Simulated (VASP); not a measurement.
Set up this calculation in VASP 6.6.1, as the native input.

* Task: single point
* Functional: PBE
* Dispersion: D3(BJ)
* Potentials or basis: VASP PAW PBE potentials, release 64 (B, As)
* Cutoff: 420 eV
* k mesh: 9 × 9 × 1
* Occupations: gaussian, width 0.05 eV
* Spin: no spin polarisation
* Dipole correction: yes
* Further INCAR settings: ALGO = Normal; EDIFF = 1e-06; NBANDS = 16; NELMDL = -8

The structure of BAs lies in POSCAR:

```
BAs
1.0
    3.3752581598      0.0000000000      0.0000000000
   -1.6876290799      2.9230593107      0.0000000000
    0.0000000000      0.0000000000     17.5000000000
B As
2 2
Direct
    0.3333333333      0.6666666667      0.2571428571
    0.7777777778      0.2222222222      0.5302857143
    0.6666666667      0.3333333333      0.2571428571
    1.1111111111     -0.1111111111      0.5302857143
```

This cell differs from its parent crystal: layers slid over each other.

The input as run:

INCAR

```
SYSTEM = BAs
  PREC = Accurate
  ENCUT = 420
  EDIFF = 1E-6
  ISMEAR = 0
  SIGMA = 0.05
  LREAL = .False.
  LASPH = .True.
  NELM = 120
  ALGO = Normal
  ISIF = 2
  LWAVE = .False.
  LCHARG = .False.
  LDIPOL = .True.
  IDIPOL = 3
  DIPOL = 0.5 0.5 0.394
  GGA = PE
  IVDW = 12
  NBANDS = 16
  GGA_COMPAT = .False.
  NELMDL = -8
```

KPOINTS

```
regular mesh
0
Gamma
  9 9 1
  0 0 0
```

Potentials or basis: VASP PAW PBE potentials, release 64 (B, As).

The run is started by

```console
$ cat potpaw_PBE.64/B/POTCAR potpaw_PBE.64/As/POTCAR > POTCAR
$ mpirun -np 1 vasp_std > vasp.out
```

It gave:

- Largest force: 0.059 eV/Å
- Band gap on the k mesh: 0.68 eV
- Dispersion energy per atom: -0.155 eV

Caveat: the cell differs from its parent crystal (layers slid over each other); semilocal functionals underestimate gaps, and a narrow one can read as zero.

Wall time 59 s on 1 thread of Intel Xeon 8481C, with other jobs on the host, peak memory 0.26 GiB.
